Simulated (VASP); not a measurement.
# Ru (P6_3/mmc) in VASP: further runs

Ru is run at these levels: PBE, LDA, r2SCAN; tasks: single point.

All numbers are computed with VASP 6.6.1; they aren't measurements. Logs are shortened: lines on timing, memory, paths and dates and some standing lists are left out, and cuts for length are marked.

### Step 1. The cell of the first run

It takes space group P6_3/mmc (No. 194, hexagonal). The conventional cell has a = 2.723 Å, b = 2.723 Å, c = 4.287 Å, α = 90.00°, β = 90.00°, γ = 120.00°. Within 3.5 Å of Ru (site symmetry -6m2) lie 12 Ru at 2.66 to 2.72 Å.

### Step 2. Single point, PBE

Contents of INCAR:

```
  PREC = Accurate
  ENCUT = 520
  EDIFF = 1E-6
  ISMEAR = 1
  SIGMA = 0.1
  LREAL = Auto
  LASPH = True
  NELM = 60
  ALGO = Normal
  ISIF = 2
  LWAVE = False
  LCHARG = False
  GGA = PE
  NBANDS = 126
```

Contents of KPOINTS:

```
Automatic mesh
0
Gamma
  7 7 4
```

Contents of POSCAR:

```
Ru
1.0
    5.4453429808      0.0000000581      0.0000000000
   -2.7226715407      4.7158053247      0.0000000000
    0.0000000000      0.0000000000      8.5740128137
Ru
16
Direct
    0.1666666666      0.3333333334      0.1250000000
    0.3333333334      0.1666666666      0.3750000000
    0.1666666666      0.3333333334      0.6250000000
    0.3333333334      0.1666666666      0.8750000000
    0.1666666666      0.8333333333      0.1250000000
    0.3333333334      0.6666666666      0.3750000000
    0.1666666666      0.8333333333      0.6250000000
    0.3333333334      0.6666666666      0.8750000000
    0.6666666666      0.3333333334      0.1250000000
    0.8333333333      0.1666666666      0.3750000000
    0.6666666666      0.3333333334      0.6250000000
    0.8333333333      0.1666666666      0.8750000000
    0.6666666666      0.8333333333      0.1250000000
    0.8333333333      0.6666666666      0.3750000000
    0.6666666666      0.8333333333      0.6250000000
    0.8333333333      0.6666666666      0.8750000000
```

Potentials or basis: VASP PAW PBE potentials, release 64 (Ru_pv).

Run with:

```bash
> cat potpaw_PBE.64/Ru_pv/POTCAR > POTCAR
> mpirun -np 1 vasp_std > vasp.out
```

OUTCAR:

```text
PREC = Accurate
   ENCUT = 520
   EDIFF = 1E-6
   ISMEAR = 1
   LREAL = Auto
   LASPH = True
   NELM = 60
   ISIF = 2
   GGA = PE

 ion  position               nearest neighbor table
   1  0.167  0.333  0.125-   6 2.66   8 2.66  10 2.66  12 2.66   2 2.66   4 2.66   5 2.72  13 2.72
                             9 2.72   9 2.72  13 2.72   5 2.72
   2  0.333  0.167  0.375-   9 2.66  11 2.66   5 2.66   7 2.66   1 2.66   3 2.66  10 2.72  14 2.72
                             6 2.72   6 2.72  14 2.72  10 2.72
   3  0.167  0.333  0.625-   6 2.66   8 2.66  10 2.66  12 2.66   2 2.66   4 2.66   7 2.72  15 2.72
                            11 2.72  11 2.72  15 2.72   7 2.72
   4  0.333  0.167  0.875-   9 2.66  11 2.66   5 2.66   7 2.66   1 2.66   3 2.66  12 2.72  16 2.72
                             8 2.72   8 2.72  16 2.72  12 2.72
   5  0.167  0.833  0.125-  14 2.66  16 2.66   2 2.66   4 2.66   6 2.66   8 2.66   1 2.72   9 2.72
                            13 2.72  13 2.72   9 2.72   1 2.72
   6  0.333  0.667  0.375-  13 2.66  15 2.66   1 2.66   3 2.66   5 2.66   7 2.66  14 2.72  10 2.72
                             2 2.72   2 2.72  10 2.72  14 2.72
   7  0.167  0.833  0.625-  14 2.66  16 2.66   2 2.66   4 2.66   6 2.66   8 2.66   3 2.72  11 2.72
                            15 2.72  15 2.72  11 2.72   3 2.72
   8  0.333  0.667  0.875-  13 2.66  15 2.66   1 2.66   3 2.66   5 2.66   7 2.66  16 2.72  12 2.72
                             4 2.72   4 2.72  12 2.72  16 2.72
   9  0.667  0.333  0.125-   2 2.66   4 2.66  14 2.66  16 2.66  10 2.66  12 2.66  13 2.72   5 2.72
                             1 2.72   1 2.72   5 2.72  13 2.72
  10  0.833  0.167  0.375-   1 2.66   3 2.66  13 2.66  15 2.66   9 2.66  11 2.66   2 2.72   6 2.72
                            14 2.72  14 2.72   6 2.72   2 2.72
  11  0.667  0.333  0.625-   2 2.66   4 2.66  14 2.66  16 2.66  10 2.66  12 2.66  15 2.72   7 2.72
                             3 2.72   3 2.72   7 2.72  15 2.72
  12  0.833  0.167  0.875-   1 2.66   3 2.66  13 2.66  15 2.66   9 2.66  11 2.66   4 2.72   8 2.72
                            16 2.72  16 2.72   8 2.72   4 2.72
  13  0.667  0.833  0.125-   6 2.66   8 2.66  10 2.66  12 2.66  14 2.66  16 2.66   9 2.72   1 2.72
                             5 2.72   5 2.72   1 2.72   9 2.72
  14  0.833  0.667  0.375-   9 2.66  11 2.66   5 2.66   7 2.66  13 2.66  15 2.66   6 2.72   2 2.72
                            10 2.72  10 2.72   2 2.72   6 2.72
  15  0.667  0.833  0.625-   6 2.66   8 2.66  10 2.66  12 2.66  14 2.66  16 2.66  11 2.72   3 2.72
                             7 2.72   7 2.72   3 2.72  11 2.72
  16  0.833  0.667  0.875-   9 2.66  11 2.66   5 2.66   7 2.66  13 2.66  15 2.66   8 2.72   4 2.72
                            12 2.72  12 2.72   4 2.72   8 2.72

  LATTYP: Found a hexagonal cell.
 ALAT       =     5.4453429808
 C/A-ratio  =     1.5745588191

  Lattice vectors:

 A1 = (   5.4453429808,   0.0000000581,   0.0000000000)
 A2 = (  -2.7226715407,   4.7158053247,   0.0000000000)
 A3 = (   0.0000000000,   0.0000000000,   8.5740128137)

Analysis of symmetry for initial positions (statically):
=====================================================================
 Subroutine PRICEL returns following result:

  LATTYP: Found a hexagonal cell.
 ALAT       =     2.7226714909
 C/A-ratio  =     1.5745588188

  Lattice vectors:

 A1 = (   2.7226714909,   0.0000000291,   0.0000000000)
 A2 = (  -1.3613357703,   2.3579026623,   0.0000000000)
 A3 = (   0.0000000000,   0.0000000000,   4.2870064068)

   8 primitive cells build up your supercell.

 Routine SETGRP: Setting up the symmetry group for a
 hexagonal supercell.

 Subroutine GETGRP returns: Found 24 space group operations
 (whereof 12 operations were pure point group operations)
 out of a pool of 24 trial point group operations.

The static configuration has the point symmetry D_3d.
 The point group associated with its full space group is D_6h.

Analysis of symmetry for dynamics (positions and initial velocities):
=====================================================================
 Subroutine PRICEL returns following result:

  LATTYP: Found a hexagonal cell.
 ALAT       =     2.7226714909
 C/A-ratio  =     1.5745588188

  Lattice vectors:

 A1 = (   2.7226714909,   0.0000000291,   0.0000000000)
 A2 = (  -1.3613357703,   2.3579026623,   0.0000000000)
 A3 = (   0.0000000000,   0.0000000000,   4.2870064068)

   8 primitive cells build up your supercell.

 Routine SETGRP: Setting up the symmetry group for a
 hexagonal supercell.

 Subroutine GETGRP returns: Found 24 space group operations
 (whereof 12 operations were pure point group operations)
 out of a pool of 24 trial point group operations.

The dynamic configuration has the point symmetry D_3d.
 The point group associated with its full space group is D_6h.

 Subroutine INISYM returns: Found 24 space group operations
 (whereof 12 operations are pure point group operations),
 and found     8 'primitive' translations

----------------------------------------------------------------------------------------

                                     Primitive cell

  volume of cell :      27.5217

  direct lattice vectors                    reciprocal lattice vectors
     2.722671491  0.000000029  0.000000000     0.367286321  0.212052861  0.000000000
    -1.361335770  2.357902662  0.000000000    -0.000000005  0.424105715  0.000000000
     0.000000000  0.000000000  4.287006407     0.000000000  0.000000000  0.233263006

  length of vectors
     2.722671491  2.722671490  4.287006407     0.424105715  0.424105715  0.233263006

  position of ions in fractional coordinates (direct lattice)
     0.333333333  0.666666667  0.250000000
     0.666666667  0.333333333  0.750000000

  ion indices of the primitive-cell ions
   primitive index   ion index
                 1           1
                 2           2

----------------------------------------------------------------------------------------

 KPOINTS: Automatic mesh

Automatic generation of k-mesh.
 Grid dimensions read from file:
 generate k-points for:    7    7    4

 Generating k-lattice:

  Cartesian coordinates                     Fractional coordinates (reciprocal lattice)
     0.026234737  0.015146633  0.000000000     0.142857143  0.000000000  0.000000000
    -0.000000000  0.030293265  0.000000000    -0.000000000  0.142857143  0.000000000
     0.000000000  0.000000000  0.029157876     0.000000000  0.000000000  0.250000000

  Length of vectors
     0.030293265  0.030293265  0.029157876

  Shift w.r.t. Gamma in fractional coordinates (k-lattice)
     0.000000000  0.000000000  0.000000000

 Subroutine IBZKPT returns following result:
 ===========================================

 Found     24 irreducible k-points:

 Following reciprocal coordinates:
            Coordinates               Weight
  0.000000  0.000000  0.000000      1.000000
  0.142857 -0.000000  0.000000      6.000000
  0.285714 -0.000000  0.000000      6.000000
  0.428571  0.000000  0.000000      6.000000
  0.142857  0.142857  0.000000      6.000000
  0.285714  0.142857  0.000000     12.000000
[... 16 lines left out ...]
  0.428571  0.142857  0.500000      6.000000
  0.285714  0.285714  0.500000      6.000000
   k-points           NKPTS =     24   k-points in BZ     NKDIM =     24   number of bands    NBANDS=    126
   number of dos      NEDOS =    301   number of ions     NIONS =     16
   total plane-waves  NPLWV = 102400
   dimension x,y,z NGX =    40 NGY =   40 NGZ =   64
   dimension x,y,z NGXF=    80 NGYF=   80 NGZF=  128
   ions per type =              16
   NGX,Y,Z   is equivalent  to a cutoff of  12.21, 12.21, 12.41 a.u.
   NGXF,Y,Z  is equivalent  to a cutoff of  24.42, 24.42, 24.82 a.u.
 SYSTEM =  unknown system
   PREC   = accura    normal or accurate (medium, high low for compatibility)
   ISTART =      0    job   : 0-new  1-cont  2-samecut
   ICHARG =      2    charge: 1-file 2-atom 10-const
   ISPIN  =      1    spin polarized calculation?
   LNONCOLLINEAR =      F non collinear calculations
   LSORBIT =      F    spin-orbit coupling
   LASPH  =      T    aspherical Exc in radial PAW
   ENCUT  =  520.0 eV  38.22 Ry    6.18 a.u.  10.12 10.12 15.94*2*pi/ulx,y,z
   NELM   =     60;   NELMIN=  2; NELMDL= -5     # of ELM steps
   EDIFF  = 0.1E-05   stopping-criterion for ELM
   LREAL  =      T    real-space projection
   EDIFFG = 0.1E-04   stopping-criterion for IOM
   NSW    =      0    number of steps for IOM
   IBRION =     -1    ionic relax: 0-MD 1-quasi-New 2-CG
   NFREE  =      0    steps in history (QN), initial steepest desc. (CG)
   ISIF   =      2    stress and relaxation
   ISYM   =      2    0-nonsym 1-usesym 2-fastsym
   POTIM  = 0.5000    time-step for ionic-motion
   TEBEG  =    0.0;   TEEND  =   0.0 temperature during run
   PSTRESS=    0.0 pullay stress
   NELECT =     224.0000    total number of electrons
   NUPDOWN=      -1.0000    fix difference up-down
   EMIN   =  10.00;   EMAX   =-10.00  energy-range for DOS
   EFERMI =   0.00;   METHOD = LEGACY
   ISMEAR =     1;   SIGMA  =   0.10  broadening in eV -4-tet -1-fermi 0-gaus
   EFERMI_NEDOS =   21; number of points for ismear=-14 and -15
   IALGO  =     38    algorithm
   IMIX   =      4    mixing-type and parameters
     AMIX     =   0.40;   BMIX     =  1.00
     AMIX_MAG =   1.60;   BMIX_MAG =  1.00
  volume/ion in A,a.u.               =      13.76        92.86
  Fermi-wavevector in a.u.,A,eV,Ry     =   1.646528  3.111487 36.886130  2.711054
  Thomas-Fermi vector in A             =   2.736141
   LORBIT       =      0    0 simple, 1 ext, 2 COOP (PROOUT), +10 PAW based schemes
   GGA     = PE    functional components
   LHFCALC =     F    Hartree Fock is set to
   AEXX    =    0.0000 exact exchange contribution
   IVDW    =     0    specifies the selected vdW correction
   LEPSILON=     F    determine dielectric tensor
   LRPA    =     F    only Hartree local field effects (RPA)
 non-spin polarized calculation
 Methfessel and Paxton  Order N= 1 SIGMA  =   0.10
  energy-cutoff  :      520.00
  volume of cell :      220.17
 maximum number of plane-waves:      5996
   NGX = 21   NGY = 21   NGZ = 31

 number of electron     224.0000092 magnetization

 Free energy of the ion-electron system (eV)
  ---------------------------------------------------
  ext. energy  EPLUGINS =         0.00000000
  ---------------------------------------------------
  free energy    TOTEN  =      -147.71962154 eV

  energy without entropy =     -147.70846649  energy(sigma->0) =     -147.71590319

 E-fermi :  12.5809     XC(G=0): -14.0362

 val. band max:       12.5722312801   @ k =   0.0000   0.0000   0.2500
 cond. band min:      12.5828687054   @ k =   0.2857   0.1429   0.2500
 fundamental gap:      0.0106374253
 Fermi energy:        12.5808657266

 k-point     1 :       0.0000    0.0000    0.0000
  band No.  band energies     occupation
      1     -31.0149      2.00000
      2     -30.9039      2.00000
      3     -30.9039      2.00000
      4     -30.9039      2.00000
      5     -30.9039      2.00000
      6     -30.9039      2.00000
[... 116 lines left out ...]
    123      14.2167     -0.00000
    124      14.2171     -0.00000

 k-point     2 :       0.1429   -0.0000    0.0000
  band No.  band energies     occupation
      1     -30.9982      2.00000
      2     -30.8867      2.00000
      3     -30.8867      2.00000
      4     -30.8867      2.00000
      5     -30.8867      2.00000
      6     -30.8749      2.00000
[... 2910 lines left out ...]
    123      13.2903     -0.00000
    124      13.2903     -0.00000
 [bands above 124 left out]

------------------------ aborting loop because EDIFF is reached ----------------------------------------

  FORCE on cell =-STRESS in cart. coord.  units (eV):
  Direction    XX          YY          ZZ          XY          YZ          ZX
  --------------------------------------------------------------------------------------
  -------------------------------------------------------------------------------------
  Total       -0.0625564     -0.0625564      0.4209409     -0.0000000     -0.0000000      0.0000000
  in kB       -0.4552153     -0.4552153      3.0631376     -0.0000000     -0.0000000      0.0000000
  external PRESSURE =       0.7175690 kB  Pullay stress =       0.0000000 kB

 VOLUME and BASIS-vectors are now :
 -----------------------------------------------------------------------------
  energy-cutoff  :      520.00
  volume of cell :      220.17
      direct lattice vectors                 reciprocal lattice vectors
     5.445342981  0.000000058  0.000000000     0.183643160  0.106026431  0.000000000
    -2.722671541  4.715805325  0.000000000    -0.000000002  0.212052857  0.000000000
     0.000000000  0.000000000  8.574012814     0.000000000  0.000000000  0.116631503

 POSITION                                       TOTAL-FORCE (eV/Angst)
 -----------------------------------------------------------------------------------
     -0.00000      1.57194      1.07175         0.000000      0.000000     -0.000000
      1.36134      0.78597      3.21525        -0.000000     -0.000000     -0.000000
     -0.00000      1.57194      5.35876         0.000000     -0.000000      0.000000
      1.36134      0.78597      7.50226        -0.000000      0.000000     -0.000000
     -1.36134      3.92984      1.07175         0.000000      0.000000      0.000000
     -0.00000      3.14387      3.21525        -0.000000      0.000000      0.000000
[... 8 lines left out ...]
      1.36134      3.92984      5.35876         0.000000     -0.000000     -0.000000
      2.72267      3.14387      7.50226        -0.000000      0.000000     -0.000000
 -----------------------------------------------------------------------------------
    total drift:                                0.000000      0.000002      0.000000

  FREE ENERGIE OF THE ION-ELECTRON SYSTEM (eV)
  ---------------------------------------------------
  free  energy   TOTEN  =      -147.7196215353 eV

  energy  without entropy=     -147.7084664941  energy(sigma->0) =     -147.71590319
```

It took 23 min on 1 thread of Intel Xeon (Emerald Rapids), shared host; peak memory 0.57 GiB.

Results:

```
Free energy            : -147.7196 eV
Pressure               : 0.1 GPa
Band gap on the k mesh : zero (bands 112 and 113 overlap by 1.26 eV)
```

Stress tensor (GPa, compression positive):
```
-0.05  0.00  0.00
 0.00 -0.05  0.00
 0.00  0.00  0.31
```

### Step 3. Single point, PBE

Contents of INCAR:

```
SYSTEM = Ru
ALGO = Normal
EDIFF = 1E-6
ENCUT = 500
GGA = PE
GGA_COMPAT = .False.
ISIF = 2
ISMEAR = 1
LASPH = .True.
LCHARG = .True.
LELF = .True.
LREAL = .False.
LVHAR = .True.
LWAVE = .False.
NBANDS = 21
NELM = 120
PREC = Accurate
SIGMA = 0.1
```

Contents of KPOINTS:

```
k-points
0
Gamma
  16 16 9
  0 0 0
```

Contents of POSCAR:

```
Ru
1.0
    2.7226714904      0.0000000290      0.0000000000
   -1.3613357703      2.3579026623      0.0000000000
    0.0000000000      0.0000000000      4.2870064069
Ru
2
Direct
    0.3333333333      0.6666666667      0.2500000000
    0.6666666667      0.3333333333      0.7500000000
```

Potentials or basis: VASP PAW PBE potentials, release 64 (Ru_pv).

Run with:

```bash
> cat potpaw_PBE.64/Ru_pv/POTCAR > POTCAR
> mpirun -np 1 vasp_std > vasp.out
```

Run time: 63 s. Hardware: 1 thread of Oxide Virtual Turin-like, shared host; peak memory 0.15 GiB.

Results (log left out):

```yaml
Free_energy: -18.4718 eV
Pressure: 0.0 GPa
Band_gap_on_the_k_mesh: zero (bands 14 and 15 overlap by 3.08 eV)
```

Levels at points of the mesh, in eV from the Fermi level:
```
           k point  band 12  band 13  band 14  band 15  band 16  band 17
(0.00, 0.00, 0.00)    -1.89    -1.89    -1.42    -1.42     1.14     1.14
(0.50, 0.00, 0.00)    -1.80    -1.48     1.34     1.76     1.87     3.96
```

(Part 1 of 2 ends here.)

The gap in the log of VASP goes by the Fermi energy; the results here count the filled bands.